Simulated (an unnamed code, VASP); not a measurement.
One calculation of NbCuP2, two programs

Contents of INCAR:

```
SYSTEM = NbCuP2
  PREC = Accurate
  ENCUT = 520
  EDIFF = 1E-6
  ISMEAR = 0
  SIGMA = 0.2
  LREAL = .False.
  LASPH = .True.
  NELM = 100
  ALGO = Normal
  ISIF = 2
  LWAVE = .False.
  LCHARG = .False.
  GGA = PE
  NBANDS = 44
```

KPOINTS

```
regular mesh
0
Gamma
  6 4 4
  0 0 0
```

POSCAR

```
NbCuP2
1.0
   -3.5702097017      0.0000000289      0.0000000000
    0.0000000000      0.0000000000     -5.5331669000
   -0.0000000500     -6.1837845970      0.0000000000
Nb Cu P
2 2 4
Direct
    0.0000000000      0.5000000000      1.0000000000
    0.5000000000      0.5000000000      0.5000000000
    0.0000000000      0.0000000000      1.0000000000
    0.5000000000      0.0000000000      0.5000000000
    0.5000000000      0.2310290000      0.8333333333
    1.0000000000      0.2310290000      0.3333333333
    0.5000000000      0.7689710000      0.8333333333
    1.0000000000      0.7689710000      0.3333333333
```

Input for the unnamed code:

```yaml
crystal:
  lattice:
    - [-3.5702097017, 2.89e-08, 0.0]
    - [0.0, 0.0, -5.5331669]
    - [-5.0e-08, -6.183784597, 0.0]
  atoms:
    - { symbol: Nb, position: [0.0, 0.5, 1.0] }
    - { symbol: Nb, position: [0.5, 0.5, 0.5] }
    - { symbol: Cu, position: [0.0, 0.0, 1.0] }
    - { symbol: Cu, position: [0.5, 0.0, 0.5] }
    - { symbol: P, position: [0.5, 0.231029, 0.8333333333] }
    - { symbol: P, position: [1.0, 0.231029, 0.3333333333] }
    - { symbol: P, position: [0.5, 0.768971, 0.8333333333] }
    - { symbol: P, position: [1.0, 0.768971, 0.3333333333] }
basis:
  ecutwfc: 420
kpoints:
  mp_grid: { grid: [6, 4, 4] }
hamiltonian:
  xc: pbe
scf:
  occupations: { method: gaussian, width: 0.2 }
  lower_state_search: "off"
output:
  forces: true
  stress: true
  eigenvalues: true
```

Alike in both runs: task single point; functional PBE; k mesh 6 × 4 × 4; occupations gaussian, width 0.2 eV; no spin polarisation.

|  | VASP | unnamed code |
| --- | --- | --- |
| version | VASP 6.6.1 | unnamed code |
| potentials or method | VASP PAW PBE potentials, release 64 (Nb_sv, Cu, P), cutoff 520 eV | scalar-relativistic, plane waves, PAW |
| valence electrons in the cell | 68 | 84 |

|  | VASP | unnamed code | unnamed code less VASP |
| --- | --- | --- | --- |
| gap on the k mesh at the Fermi level (eV) | none | none | - |
| pressure (GPa) | -0.2 | -0.1 | +0.18 |
| traceless stress, the component that is largest in VASP (GPa) | -0.15 | -0.01 | +0.141 |
| rms of the force components (eV/Å) | 0.004 | 0.011 | +0.0072 |

Atom by atom the forces differ by 0.008 eV/Å (rms over components). A gap of «none» marks a metal or a gap that the smearing closes. VASP's potentials hold 68 valence electrons a cell and the unnamed code's 84, so a difference there can come from the potentials and not from the codes.

Run times:

|  | unnamed code | VASP |
| --- | --- | --- |
| wall time | 18 s | not given |
| run on | 1 thread | 1 core |
| processor | Intel Xeon Platinum 8259CL (Skylake/Cascade Lake) | AMD EPYC 9R45 (Zen 5) |
| launch command | `dft run input.yaml --threads 1 --pin off --max-ram 3072MiB --backend cpu --events-out ev --progress --plain --runs-dir out` | `mpirun -np 1 vasp_std > vasp.out` |

Each run was timed once on a host shared with other jobs, which can slow it. A run may also have computed things that aren't shown. The unnamed code was a development build. These times show the scale of the cost.
